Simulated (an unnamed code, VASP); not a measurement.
One calculation of GaP, two programs

The input POSCAR:

```
GaP
1.0
    3.8690426210      0.0000000000      0.0000000000
   -1.9345213105      3.3506891981      0.0000000000
    0.0000000000      0.0000000000     24.6000000000
Ga P
1 1
Direct
    0.3333333333      0.6666666667      0.3278016663
    0.6666666667      0.3333333333      0.3388650004
```

The input INCAR.step1:

```
SYSTEM = GaP
PREC = Accurate
ENCUT = 400
EDIFF = 1E-5
ISMEAR = 0
SIGMA = 0.01
LREAL = .FALSE.
LASPH = .TRUE.
NELM = 120
ALGO = Normal
ISIF = 2
LWAVE = .TRUE.
LCHARG = .FALSE.
LDIPOL = .TRUE.
IDIPOL = 3
DIPOL = 0.5 0.5 0.333
GGA = PE
NBANDS = 16
GGA_COMPAT = .FALSE.
NELMDL = -8
```

The input INCAR.step2:

```
SYSTEM = GaP
PREC = Accurate
ENCUT = 400
EDIFF = 1E-6
ISMEAR = 0
SIGMA = 0.01
LREAL = .FALSE.
LASPH = .TRUE.
NELM = 120
ALGO = Normal
ISIF = 2
LWAVE = .FALSE.
LCHARG = .FALSE.
LDIPOL = .TRUE.
IDIPOL = 3
DIPOL = 0.5 0.5 0.333
GGA = PE
LHFCALC = .TRUE.
AEXX = 0.25
PRECFOCK = Normal
ISTART = 1
NBANDS = 16
GGA_COMPAT = .FALSE.
```

Contents of KPOINTS:

```
regular mesh
0
G
  6 6 1
  0 0 0
```

Input for the unnamed code:

```yaml
crystal:
  lattice:
    - [3.869042621, 0.0, 0.0]
    - [-1.9345213105, 3.3506891981, 0.0]
    - [0.0, 0.0, 24.6]
  atoms:
    - { symbol: Ga, position: [0.3333333333, 0.6666666667, 0.3278016663] }
    - { symbol: P, position: [0.6666666667, 0.3333333333, 0.3388650004] }
  periodic: [true, true, false]
kpoints:
  mp_grid: { grid: [6, 6, 1] }
  band_path:
    path: [[0.0, 0.0, 0.0], [0.5, 0.0, 0.0], [0.3333333333, 0.3333333333, 0.0]]
    npoints: 1
hamiltonian:
  xc: pbe0
scf:
  occupations: { method: fixed }
  n_extra_bands: 4
output:
  forces: true
  stress: true
  eigenvalues: true
```

Alike in both runs: task single point; functional PBE0; k mesh 6 × 6 × 1; no spin polarisation.

|  | VASP | unnamed code |
| --- | --- | --- |
| version | VASP 6.6.1 | unnamed code |
| potentials or method | VASP PAW PBE potentials, release 64 (Ga_d, P) | plane waves, PAW |
| plane-wave cutoff (eV) | 400 | 420 |
| occupations | gaussian, width 0.01 eV | fixed |
| valence electrons in the cell | 18 | 18 |

VASP gave:

| Item | Value |
| --- | --- |
| gap on the k mesh at the Fermi level (eV) | 3.38 |
| rms of the force components (eV/Å) | 0.005 |

Problem. Which values does the unnamed code return?

Solution. gap on the k mesh at the Fermi level (eV): 3.36; rms of the force components (eV/Å): 0.006.

Atom by atom the forces differ by 0.001 eV/Å (rms over components). The unnamed code's warnings: stress exchange threshold loose, stress scf threshold loose.

Run times:

|  | unnamed code | VASP |
| --- | --- | --- |
| wall time | 16 s | not given |
| run on | 2 threads | 1 core |
| processor | AMD EPYC 7R13 (Zen 3) | virtual AMD Turin |
| GPUs | 1 NVIDIA H100 GPU | none |
| launch command | not recorded | `mpirun -np 1 vasp_std > vasp.out` |

Each run was timed once on a shared host, so it is rough. A time includes anything else that the run computed. The unnamed code was a development build.
